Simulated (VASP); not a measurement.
# HRh64 (a cell with a defect) in VASP: single point with PBE

Aim: the single point of HRh64 (a cell with a defect) with PBE.

Program: VASP 6.6.1. These are calculated values, not measurements. Logs are shortened: lines on timing, memory, paths and dates and some standing lists are left out, and cuts for length are marked.

**1. The cell of the first run**

The cell holds a defect, 65 atoms: a = 10.832 Å, b = 10.832 Å, c = 10.832 Å, α = 60.00°, β = 60.00°, γ = 60.00°.

**2. Single point, PBE**

INCAR reads:

```
SYSTEM = HRh64
ALGO = Normal
EDIFF = 1E-7
ENCUT = 520
GGA = PE
ISIF = 2
ISMEAR = 1
KPAR = 2
LASPH = .TRUE.
LCHARG = .FALSE.
LREAL = Auto
LWAVE = .FALSE.
NBANDS = 518
NCORE = 2
NELM = 60
PREC = Accurate
SIGMA = 0.1
```

KPOINTS reads:

```
k-points
0
G
  2 2 2
  0 0 0
```

POSCAR reads:

```
HRh64
1.0
    0.0000000000      7.6592697700      7.6592697700
    7.6592697700      0.0000000000      7.6592697700
    7.6592697700      7.6592697700      0.0000000000
Rh H
64 1
Direct
    0.0010307771     -0.0006887080      0.0002604687
    0.0001549103     -0.0004042814      0.2506332271
    0.0001459016      0.0004226904      0.5000731943
    0.0000817310     -0.0001745597      0.7503514268
   -0.0003443540      0.2494227984      0.0017194198
    0.0001781501      0.2494473439      0.2510095032
    0.0001458364      0.2494400977      0.5000735207
   -0.0003361939      0.2494256055      0.7500683711
   -0.0003453332      0.4992870228      0.0017200073
    0.0001554326      0.4996987461      0.2506337494
   -0.0001378069      0.4991677555      0.5004861580
   -0.0001276884      0.4997352378      0.7507432396
    0.0010319522      0.7494805866      0.0002595548
    0.0009842322      0.7493925234      0.2503145284
   -0.0001376763      0.7505682229      0.5004864191
   -0.0003366509      0.7509271344      0.7500679141
    0.2512053443     -0.0032127736      0.0030758154
    0.2509319501     -0.0002477390      0.2507013799
    0.2509091673     -0.0001195936      0.4994158862
    0.2512131780     -0.0031815696      0.7498915265
    0.2500300365      0.2491337369      0.0017888781
    0.2509320154      0.2486975988      0.2507027507
    0.2500812163      0.2489572188      0.5001502252
    0.2484110179      0.2360159721      0.7581354586
    0.2512071069      0.4990159786      0.0030770557
    0.2511064446      0.4988854179      0.2488045280
    0.2485426884      0.5058392792      0.4898656938
    0.2484089942      0.5075258630      0.7581366990
    0.2508604681      0.7492707755      0.0006841383
    0.2511057265      0.7512881349      0.2488055072
    0.2500812816      0.7508959957      0.5001508127
    0.2512140266      0.7521626961      0.7498910696
    0.5005695210     -0.0002390567      0.0001317358
    0.5014771793     -0.0007077698      0.2500213542
    0.5006417211     -0.0003102123      0.5004196373
    0.5015756874     -0.0020194484      0.7507190206
    0.5005693904      0.2496224911      0.0001309524
    0.5005765713      0.2495406295      0.2506660632
    0.5009036912      0.2493358450      0.5005057421
    0.5008093611      0.2495043336      0.7502669540
    0.5018793064      0.4992056834      0.0001957106
    0.5012126633      0.4995998463      0.2496730181
    0.5009036912      0.4993402263      0.5005052198
    0.5015767972      0.4998097880      0.7507194775
    0.5018786536      0.7488061098      0.0001946661
    0.5005757879      0.7493011961      0.2506661937
    0.5006410030      0.7493318126      0.5004206165
    0.5020075824      0.7489338634      0.7502119226
    0.7507320766     -0.0007150159      0.0007816019
    0.7507489190     -0.0007797741      0.2499917822
    0.7506235807     -0.0004615975      0.4999737070
    0.7505701813     -0.0003506209      0.7506273669
    0.7506523040      0.2491896169      0.0004907126
    0.7505643714      0.2491501223      0.2504049417
    0.7493850814      0.2499967435      0.5007047167
    0.7505705077      0.2492366841      0.7506270405
    0.7509489380      0.4993968896      0.0003405677
    0.7505650894      0.4999632622      0.2504046153
    0.7506246251      0.4999462893      0.4999746209
    0.7510284495      0.4993877504      0.7502933925
    0.7506524346      0.7497505209      0.0004905820
    0.7507486579      0.7501219663      0.2499924350
    0.7507427826      0.7496800181      0.4999797128
    0.7510282537      0.7493748324      0.7502925439
    0.2651392445      0.4092630361      0.6664135294
```

Potentials or basis: VASP PAW PBE potentials, release 64 (Rh_pv, H).

The run is started by

```
$ cat potpaw_PBE.64/Rh_pv/POTCAR potpaw_PBE.64/H/POTCAR > POTCAR
$ mpirun -np 8 vasp_std > vasp.out
```

OUTCAR:

```text
SYSTEM = HRh64
   EDIFF = 1E-7
   ENCUT = 520
   GGA = PE
   ISIF = 2
   ISMEAR = 1
   LASPH = .TRUE.
   LREAL = Auto
   NELM = 60
   PREC = Accurate

 ion  position               nearest neighbor table
   1  0.001  0.999  0.000-  13 2.71  29 2.71  14 2.71  50 2.71  49 2.71   2 2.71   4 2.71  53 2.71
                             8 2.71   5 2.71  20 2.71  17 2.71
   2  0.000  1.000  0.251-  17 2.70   5 2.70  51 2.70  15 2.70  54 2.70  30 2.70   3 2.71  50 2.71
                            14 2.71   6 2.71   1 2.71  18 2.72
   3  0.000  0.000  0.500-   7 2.70   6 2.70  31 2.71  16 2.71  15 2.71   2 2.71   4 2.71  51 2.71
                            52 2.71  18 2.71  19 2.71  55 2.71
   4  0.000  1.000  0.750-  16 2.70   8 2.70  32 2.70  20 2.70  56 2.70  52 2.70  49 2.71   7 2.71
                             3 2.71   1 2.71  13 2.71  19 2.72
   5  1.000  0.249  0.002-  24 2.67  54 2.70  57 2.70   2 2.70   6 2.70  53 2.71   9 2.71   1 2.71
                            21 2.71  12 2.71   8 2.73  17 2.73
   6  0.000  0.249  0.251-   3 2.70   7 2.70  21 2.70   5 2.70   9 2.70   2 2.71  10 2.71  58 2.71
                            54 2.71  18 2.71  22 2.71  55 2.71
   7  0.000  0.249  0.500-   3 2.70   6 2.70  23 2.71   8 2.71  11 2.71  10 2.71   4 2.71  59 2.71
                            56 2.71  22 2.71  19 2.71  55 2.71
   8  1.000  0.249  0.750-  24 2.67  56 2.70   4 2.70  60 2.70  11 2.70  53 2.70   7 2.71   1 2.71
                            23 2.71  12 2.72   5 2.73  20 2.73
   9  1.000  0.499  0.002-  28 2.67  58 2.70  57 2.70  10 2.70   6 2.70  61 2.71   5 2.71  13 2.71
[... 96 lines left out ...]
                            58 2.71  54 2.71  61 2.71  53 2.71
  58  0.751  0.500  0.250-   9 2.70  10 2.70  59 2.70  46 2.70  61 2.71  43 2.71  42 2.71  62 2.71
                             6 2.71  55 2.71  57 2.71  54 2.72
  59  0.751  0.500  0.500-  11 2.70  10 2.70  58 2.70  47 2.70  43 2.71  63 2.71  44 2.71   7 2.71
                            62 2.71  55 2.71  60 2.71  56 2.72
  60  0.751  0.499  0.750-  44 2.70  12 2.70  48 2.70   8 2.70  11 2.70  41 2.70  64 2.71  57 2.71
                            53 2.71  56 2.71  59 2.71  63 2.71
  61  0.751  0.750  0.000-  45 2.70  16 2.70  49 2.70   9 2.71  62 2.71  58 2.71  52 2.71  33 2.71
                            46 2.71  13 2.71  64 2.71  57 2.71
  62  0.751  0.750  0.250-  50 2.70  49 2.70  34 2.70  61 2.71  63 2.71  10 2.71  13 2.71  14 2.71
                            58 2.71  59 2.71  46 2.71  47 2.71
  63  0.751  0.750  0.500-  48 2.70  62 2.71  50 2.71  59 2.71  51 2.71  11 2.71  15 2.71  14 2.71
                            35 2.71  47 2.71  64 2.71  60 2.71
  64  0.751  0.749  0.750-  36 2.70  12 2.70  48 2.70  16 2.70  15 2.70  45 2.70  60 2.71  57 2.71
                            61 2.71  52 2.71  51 2.71  63 2.71
  65  0.265  0.409  0.666-  24 1.68  28 1.68  27 1.71

  LATTYP: Found a face centered cubic cell.
 ALAT       =    15.3185395400

  Lattice vectors:

 A1 = (   0.0000000000,   7.6592697700,   7.6592697700)
 A2 = (   7.6592697700,   0.0000000000,   7.6592697700)
 A3 = (   7.6592697700,   7.6592697700,   0.0000000000)

Analysis of symmetry for initial positions (statically):
=====================================================================
 Subroutine PRICEL returns:
 Original cell was already a primitive cell.

 Routine SETGRP: Setting up the symmetry group for a
 face centered cubic supercell.

 Subroutine GETGRP returns: Found  2 space group operations
 (whereof  1 operations were pure point group operations)
 out of a pool of 48 trial point group operations.

The static configuration has the point symmetry C_1 .
 The point group associated with its full space group is C_1h.

Analysis of symmetry for dynamics (positions and initial velocities):
=====================================================================
 Subroutine PRICEL returns:
 Original cell was already a primitive cell.

 Routine SETGRP: Setting up the symmetry group for a
 face centered cubic supercell.

 Subroutine GETGRP returns: Found  2 space group operations
 (whereof  1 operations were pure point group operations)
 out of a pool of 48 trial point group operations.

The dynamic configuration has the point symmetry C_1 .
 The point group associated with its full space group is C_1h.

 Subroutine INISYM returns: Found  2 space group operations
 (whereof  1 operations are pure point group operations),
 and found     1 'primitive' translations

----------------------------------------------------------------------------------------

[... 170 lines left out ...]

 Found      6 irreducible k-points:

 Following reciprocal coordinates:
            Coordinates               Weight
  0.000000  0.000000  0.000000      1.000000
  0.500000  0.000000  0.000000      1.000000
  0.000000  0.500000  0.000000      2.000000
  0.000000  0.000000  0.500000      1.000000
  0.500000  0.500000  0.000000      2.000000
  0.500000  0.000000  0.500000      1.000000
   k-points           NKPTS =      6   k-points in BZ     NKDIM =      6   number of bands    NBANDS=    518
   number of dos      NEDOS =    301   number of ions     NIONS =     65
   total plane-waves  NPLWV = 592704
   dimension x,y,z NGX =    84 NGY =   84 NGZ =   84
   dimension x,y,z NGXF=   168 NGYF=  168 NGZF=  168
   ions per type =              64   1
   NGX,Y,Z   is equivalent  to a cutoff of  12.89, 12.89, 12.89 a.u.
   NGXF,Y,Z  is equivalent  to a cutoff of  25.78, 25.78, 25.78 a.u.
 SYSTEM =  HRh64
   PREC   = accura    normal or accurate (medium, high low for compatibility)
   ISTART =      0    job   : 0-new  1-cont  2-samecut
   ICHARG =      2    charge: 1-file 2-atom 10-const
   ISPIN  =      1    spin polarized calculation?
   LNONCOLLINEAR =      F non collinear calculations
   LSORBIT =      F    spin-orbit coupling
   LASPH  =      T    aspherical Exc in radial PAW
   ENCUT  =  520.0 eV  38.22 Ry    6.18 a.u.  20.14 20.14 20.14*2*pi/ulx,y,z
   NELM   =     60;   NELMIN=  2; NELMDL= -5     # of ELM steps
   EDIFF  = 0.1E-06   stopping-criterion for ELM
   LREAL  =      T    real-space projection
   EDIFFG = 0.1E-05   stopping-criterion for IOM
   NSW    =      0    number of steps for IOM
   IBRION =     -1    ionic relax: 0-MD 1-quasi-New 2-CG
   NFREE  =      0    steps in history (QN), initial steepest desc. (CG)
   ISIF   =      2    stress and relaxation
   ISYM   =      2    0-nonsym 1-usesym 2-fastsym
   POTIM  = 0.5000    time-step for ionic-motion
   TEBEG  =    0.0;   TEEND  =   0.0 temperature during run
   PSTRESS=    0.0 pullay stress
   NELECT =     961.0000    total number of electrons
   NUPDOWN=      -1.0000    fix difference up-down
   EMIN   =  10.00;   EMAX   =-10.00  energy-range for DOS
   EFERMI =   0.00;   METHOD = LEGACY
   ISMEAR =     1;   SIGMA  =   0.10  broadening in eV -4-tet -1-fermi 0-gaus
   EFERMI_NEDOS =   21; number of points for ismear=-14 and -15
   IALGO  =     38    algorithm
   IMIX   =      4    mixing-type and parameters
     AMIX     =   0.40;   BMIX     =  1.00
     AMIX_MAG =   1.60;   BMIX_MAG =  1.00
  volume/ion in A,a.u.               =      13.83        93.30
  Fermi-wavevector in a.u.,A,eV,Ry     =   1.674115  3.163618 38.132514  2.802661
  Thomas-Fermi vector in A             =   2.758967
   LORBIT       =      0    0 simple, 1 ext, 2 COOP (PROOUT), +10 PAW based schemes
   GGA     = PE    functional components
   LHFCALC =     F    Hartree Fock is set to
   AEXX    =    0.0000 exact exchange contribution
   IVDW    =     0    specifies the selected vdW correction
   LEPSILON=     F    determine dielectric tensor
   LRPA    =     F    only Hartree local field effects (RPA)
 non-spin polarized calculation
 Methfessel and Paxton  Order N= 1 SIGMA  =   0.10
  energy-cutoff  :      520.00
  volume of cell :      898.65
 maximum number of plane-waves:     24308
 NGX is ok and might be reduce to    84

 number of electron     961.0000157 magnetization

 Free energy of the ion-electron system (eV)
  ---------------------------------------------------
  ext. energy  EPLUGINS =         0.00000000
  ---------------------------------------------------
  free energy    TOTEN  =      -465.38916448 eV

  energy without entropy =     -465.44188896  energy(sigma->0) =     -465.40673931

 E-fermi :  11.5760     XC(G=0): -13.9003

 val. band max:       11.5745625900   @ k =   0.0000   0.5000   0.0000
 cond. band min:      11.5951979285   @ k =   0.5000   0.5000   0.0000
 fundamental gap:      0.0206353385
 Fermi energy:        11.5759769581

 k-point     1 :       0.0000    0.0000    0.0000
  band No.  band energies     occupation
      1     -35.4709      2.00000
      2     -35.4502      2.00000
      3     -35.4498      2.00000
      4     -35.4498      2.00000
      5     -35.4196      2.00000
      6     -35.4123      2.00000
[... 2959 lines left out ...]
    491      11.6987     -0.07091
    492      11.7132     -0.06548
 [bands above 492 left out]

------------------------ aborting loop because EDIFF is reached ----------------------------------------

  FORCE on cell =-STRESS in cart. coord.  units (eV):
  Direction    XX          YY          ZZ          XY          YZ          ZX
  --------------------------------------------------------------------------------------
  -------------------------------------------------------------------------------------
  Total       10.3958890     10.0292857     10.3958890      1.0944537     -1.0944546      1.4024700
  in kB       18.5344679     17.8808636     18.5344679      1.9512634     -1.9512650      2.5004149
  external PRESSURE =      18.3165998 kB  Pullay stress =       0.0000000 kB

 VOLUME and BASIS-vectors are now :
 -----------------------------------------------------------------------------
  energy-cutoff  :      520.00
  volume of cell :      898.65
      direct lattice vectors                 reciprocal lattice vectors
     0.000000000  7.659269770  7.659269770    -0.065280375  0.065280375  0.065280375
     7.659269770  0.000000000  7.659269770     0.065280375 -0.065280375  0.065280375
     7.659269770  7.659269770  0.000000000     0.065280375  0.065280375 -0.065280375

 POSITION                                       TOTAL-FORCE (eV/Angst)
 -----------------------------------------------------------------------------------
      7.65599      0.00989      7.66189         0.002624      0.000239     -0.002637
      9.57584      1.92085      7.65736         0.003485     -0.000313     -0.002298
      3.83343      3.83131      0.00435         0.003208     -0.000959     -0.004577
     13.40508      5.74777      7.65856         0.002266     -0.001549     -0.002266
      1.92357      7.66980      9.56703         0.005923      0.000175     -0.005610
      3.83313      1.92391      1.91195         0.005625      0.001249     -0.005625
[... 57 lines left out ...]
     11.48636     11.49902     11.49199        -0.005812      0.005680     -0.002914
      8.23890      7.13501      5.16543        -0.215618      0.041088      0.215618
 -----------------------------------------------------------------------------------
    total drift:                               -1.366771     -0.049325     -1.382038

  FREE ENERGIE OF THE ION-ELECTRON SYSTEM (eV)
  ---------------------------------------------------
  free  energy   TOTEN  =      -465.3891644823 eV

  energy  without entropy=     -465.4418889619  energy(sigma->0) =     -465.40673931
```

Run time: 57 min. Hardware: 8 MPI ranks of Intel Xeon Platinum 8488C (Sapphire Rapids), shared host; peak memory 0.73 GiB.

What came out:

```yaml
Free_energy: -465.3892 eV
Pressure: 1.8 GPa
Largest_force: 0.308 eV/Å
Band_gap_on_the_k_mesh: zero (an odd number of electrons rules out a gap without spin polarisation)
```

Forces on the atoms (eV/Å):
```
Rh   0.003  0.000 -0.003
Rh   0.003  0.000 -0.002
Rh   0.003 -0.001 -0.005
Rh   0.002 -0.002 -0.002
Rh   0.006  0.000 -0.006
Rh   0.006  0.001 -0.006
Rh   0.005 -0.001 -0.003
Rh   0.005 -0.001 -0.004
Rh   0.006  0.000 -0.006
Rh   0.002  0.000 -0.003
Rh   0.006  0.000 -0.004
Rh  -0.011  0.033  0.011
Rh   0.003  0.000 -0.003
Rh   0.003  0.001 -0.003
Rh   0.004  0.000 -0.006
Rh   0.004 -0.001 -0.005
Rh   0.004  0.007 -0.005
Rh   0.004 -0.002 -0.004
Rh   0.004 -0.002 -0.004
Rh  -0.002  0.001 -0.003
Rh   0.004  0.000 -0.004
Rh   0.004 -0.002 -0.004
Rh   0.003  0.000 -0.004
Rh   0.016 -0.001 -0.036
Rh   0.005  0.007 -0.004
Rh  -0.001 -0.004 -0.002
Rh  -0.013 -0.037  0.013
Rh   0.036 -0.001 -0.016
Rh   0.001 -0.003 -0.001
Rh   0.002 -0.004  0.001
Rh   0.004  0.000 -0.003
Rh   0.003  0.001  0.002
Rh   0.003 -0.003 -0.004
Rh   0.003 -0.002 -0.003
Rh   0.004 -0.001 -0.003
Rh   0.006 -0.005 -0.005
Rh   0.004 -0.003 -0.003
Rh   0.003 -0.002 -0.003
Rh   0.005 -0.002 -0.004
Rh   0.006 -0.003 -0.006
Rh  -0.001  0.000  0.002
Rh   0.001 -0.002 -0.001
Rh   0.004 -0.002 -0.005
Rh   0.005 -0.005 -0.006
Rh  -0.002  0.000  0.001
Rh   0.003 -0.002 -0.003
Rh   0.003 -0.001 -0.004
Rh   0.001  0.002 -0.001
Rh   0.002 -0.002 -0.002
Rh   0.004  0.000 -0.002
Rh   0.005  0.000 -0.005
Rh   0.002 -0.003 -0.005
Rh   0.003 -0.001 -0.005
Rh   0.004 -0.001 -0.003
Rh   0.007 -0.003 -0.007
Rh   0.005 -0.003 -0.002
Rh  -0.001  0.001  0.001
Rh   0.003 -0.001 -0.004
Rh   0.005  0.000 -0.005
Rh   0.003  0.006  0.006
Rh   0.005 -0.001 -0.003
Rh   0.002  0.000 -0.004
Rh   0.002 -0.002 -0.002
Rh  -0.006  0.006 -0.003
H   -0.216  0.041  0.216
```

The gap in the log of VASP goes by the Fermi energy; the results here count the filled bands.